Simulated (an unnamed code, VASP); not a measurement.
**One calculation of Si48H20CO, two programs**

```xyz
70
Lattice="7.6806 7.6806 0.0000 -7.6806 7.6806 0.0000 0.0000 0.0000 23.4276" Properties=species:S:1:pos:R:3 pbc="T T T"
Si    2.8349    7.6724    9.6239
Si    0.9834   11.5396    9.5778
Si   -7.0459    7.6847   10.3907
Si    0.9911    3.8239    9.5800
Si    3.2275   11.5253   10.2595
Si   -4.6956    7.6852    9.7941
Si    3.2298    3.8135   10.2728
Si    0.5689    7.6835   10.2808
Si    3.7293    9.6934    8.8357
Si    0.1170   13.5818    8.8797
Si    0.1191    1.7852    8.8758
Si    0.1055    5.8609    8.8186
Si   -3.9583    5.6761    8.8111
Si   -3.9591    9.6850    8.7985
Si    3.7297    5.6477    8.8485
Si    0.1051    9.5019    8.8126
Si   -1.9078    1.9069    7.6234
Si   -5.7604    5.7680    7.3189
Si    1.9177    1.9166    7.3125
Si    1.9222    5.7662    7.3047
Si   -1.9246    5.7564    7.5983
Si   -1.9238    9.6043    7.5923
Si    5.7696    5.7720    7.6272
Si    1.9204    9.5993    7.2989
Si    5.7325    7.6794    6.2084
Si    1.9391   11.5331    6.0079
Si   -5.7892    7.6809    5.9990
Si    1.9390    3.8347    6.0070
Si   -1.8910    3.8272    6.2099
Si   -1.9467    7.6791    6.1973
Si   -1.8907   11.5355    6.2087
Si    1.9031    7.6818    5.9919
Si    3.8645    7.6806    4.7386
Si   -0.0188   11.5231    4.7440
Si   -0.0666   -0.0007    4.7461
Si   -0.0193    3.8393    4.7439
Si   -3.7804    3.8403    4.7530
Si   -3.8250    7.6803    4.7423
Si    3.9002    3.8409    4.7527
Si   -0.0611    7.6800    4.7452
Si    3.8403    9.6007    3.4089
Si    0.0000   13.4410    3.4089
Si    0.0000    1.9201    3.4089
Si    0.0000    5.7604    3.4089
Si   -3.8403    5.7604    3.4089
Si   -3.8403    9.6007    3.4089
Si    3.8403    5.7604    3.4089
Si    0.0000    9.6007    3.4089
H     5.0174    9.6007    2.5000
H     2.6632    9.6007    2.5000
H     1.1771   13.4410    2.5000
H    -1.1771   13.4410    2.5000
H     1.1771    1.9201    2.5000
H    -1.1771    1.9201    2.5000
H     1.1771    5.7604    2.5000
H    -1.1771    5.7604    2.5000
H    -2.6632    5.7604    2.5000
H    -5.0174    5.7604    2.5000
H    -2.6632    9.6007    2.5000
H    -5.0174    9.6007    2.5000
H     5.0174    5.7604    2.5000
H     2.6632    5.7604    2.5000
H     1.1771    9.6007    2.5000
H    -1.1771    9.6007    2.5000
H    -2.7637    7.7782   11.3354
H    -3.8530    5.8451   12.3154
H    -5.1478    7.0131   12.7561
H    -3.5056    7.1999   13.4790
O    -3.7317    7.7880   11.4945
C    -4.0732    6.8823   12.5989
```

Alike in both runs: task single point; functional revPBE; dispersion D3(BJ); k mesh 1 × 1 × 1; occupations gaussian, width 0.03 eV; no spin polarisation.

```csv
,VASP,unnamed code
version,VASP 6.6.1,unnamed code
potentials or method,"VASP PAW PBE potentials, release 64 (Si, H, O, C)","scalar-relativistic, plane waves, PAW"
plane-wave cutoff (eV),520,420
valence electrons in the cell,222,222
```

VASP gave:

| Property | Result |
| --- | --- |
| rms of the force components (eV/Å) | 0.113 |

Question: Estimate the unnamed code's values.

Answer: rms of the force components (eV/Å): 0.110.

VASP's potentials were made for PBE, not for revPBE. The unnamed code's warnings: dispersion switch in reach.

Run times:

- unnamed code: 4 s of wall time on 1 NVIDIA H100 GPU, with 4 threads of an AMD EPYC 7R13 (Zen 3).

Each run was timed once on a host shared with other jobs, which can slow it. A time includes anything else that the run computed. The unnamed code was a development build. These times show the scale of the cost.
